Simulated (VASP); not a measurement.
Wanted: the native input for a VASP 6.6.1 run.

- Task: single point
- Functional: PBE
- Potentials or basis: VASP PAW PBE potentials, release 64 (Hf_pv, Cl)
- Cutoff: 500 eV
- k mesh: 3 × 3 × 3
- Occupations: gaussian, width 0.2 eV
- Spin: no spin polarisation
- Dipole correction: no
- Further INCAR settings: ALGO = Normal; EDIFF = 1e-06; NBANDS = 40

The structure of Hf4Cl3 lies in POSCAR:

```
Hf4Cl3
1.0
    6.0491045567      0.0000000000      0.0000000000
   -3.0245522784      5.2386782163      0.0000000000
    0.0000000000      0.0000000000      6.0199251177
Hf Cl
4 3
Direct
    0.8250784912      0.1749215088      0.5000000000
    0.8250784912      0.6501569825      0.5000000000
    0.3498430175      0.1749215088      0.5000000000
    0.3333333333      0.6666666667      0.0000000000
    0.3333333333      0.6666666667      0.5000000000
    0.0000000000      0.0000000000      0.7835838569
    0.0000000000      0.0000000000      0.2164161431
```

The cell was generated, and may not be a known phase.

The input as run:

INCAR

```
SYSTEM = Hf4Cl3
ALGO     = Normal         ! electronic algorithm
EDIFF    = 1E-6           ! SCF threshold, eV
ENCUT    = 500            ! plane-wave cutoff, eV
GGA      = PE             ! functional
GGA_COMPAT= .False.      
ISIF     = 2              ! what is computed and relaxed
ISMEAR   = 0              ! smearing method
LASPH    = .True.         ! aspherical terms in the spheres
LCHARG   = .False.        ! write CHGCAR
LREAL    = .False.        ! projectors in reciprocal space
LWAVE    = .False.        ! write WAVECAR
NBANDS   = 40             ! bands
NELM     = 120            ! most SCF steps
PREC     = Accurate       ! precision mode
SIGMA    = 0.2            ! smearing width, eV
```

KPOINTS

```
k-points
0
Gamma
  3 3 3
  0 0 0
```

Potentials or basis: VASP PAW PBE potentials, release 64 (Hf_pv, Cl).

Launch:

```sh
$ cat potpaw_PBE.64/Hf_pv/POTCAR potpaw_PBE.64/Cl/POTCAR > POTCAR
$ mpirun -np 1 vasp_std > vasp.out
```

It gave:

* Pressure: -0.5 GPa
* Largest force: 0.141 eV/Å
* Band gap on the k mesh: zero (an odd number of electrons rules out a gap without spin polarisation)

Caveat: the k points lie up to 0.40 Å⁻¹ apart, too coarse for converged energies and pressures of a metal; spin-orbit coupling is left out, which moves the levels of the heavy elements; an odd number of electrons without spin polarisation forces a metal; a magnetic or distorted state may lie lower.

Run time: 86 s on 1 thread of Intel Xeon 8481C, with other jobs on the host, peak memory 0.32 GiB.
